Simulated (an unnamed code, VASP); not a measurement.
## LaBi2ClO4 in VASP and in the unnamed code

```
CELL_PARAMETERS angstrom
3.98890 0.00000 0.00000
0.00000 3.98890 0.00000
0.00000 0.00000 9.33319
ATOMIC_POSITIONS crystal
Bi 0.50000 0.50000 0.72162
Bi 0.50000 0.50000 0.27838
La 0.00000 0.00000 0.00000
Cl 0.00000 0.00000 0.50000
O 0.50000 0.00000 0.83834
O 0.50000 0.00000 0.16166
O 0.00000 0.50000 0.83834
O 0.00000 0.50000 0.16166
```

Alike in both runs: task relaxation of cell and atoms; functional PBEsol; k mesh 7 × 7 × 3; occupations fermi-dirac, width 0.05 eV; no spin polarisation; Hubbard terms La f U = 3.0 eV.

```csv
,VASP,unnamed code
version,VASP 6.6.1,unnamed code
potentials or method,"VASP PAW PBE potentials, release 64 (Bi_d, La, Cl, O)",unnamed-code PAW
plane-wave cutoff (eV),600,420
valence electrons in the cell,72,72
```

|  | VASP | unnamed code | unnamed code less VASP |
| --- | --- | --- | --- |
| gap on the k mesh at the Fermi level, each at its own relaxed structure (eV) | 1.18 | 1.20 | +0.017 |
| relaxed volume (Å³/atom) | 17.50 | 17.48 | -0.017 |
| relaxed length of the cell vector where the two differ most in proportion (Å) | 3.941 | 3.939 | -0.0021 |

VASP's potentials were made for PBE, not for PBEsol. The programs project onto different local orbitals, so the same U acts differently, and such runs can settle in different states.

Spin-orbit coupling is off throughout. Noted on the unnamed code's run: the magnetic or orbital state may not be the lowest; odd divisions of the mesh miss points on the zone boundary, where band edges often lie, so the gap on the mesh can be too wide; the plane-wave basis is chosen anew once the cell has moved, so the energies of steps on either side of that aren't comparable.

Time and hardware:

- unnamed code: 34 s of wall time on 4 threads of an Arm Neoverse V1, started by `dft run input.yaml --threads 4 --pin off --max-ram 11264MiB --backend cpu --events-out ev --progress --plain --runs-dir out`.

Each run was timed once on a host shared with other jobs, which can slow it. The unnamed code's time covers its whole relaxation, of 9 steps. The unnamed code was a development build. These times show the scale of the cost.
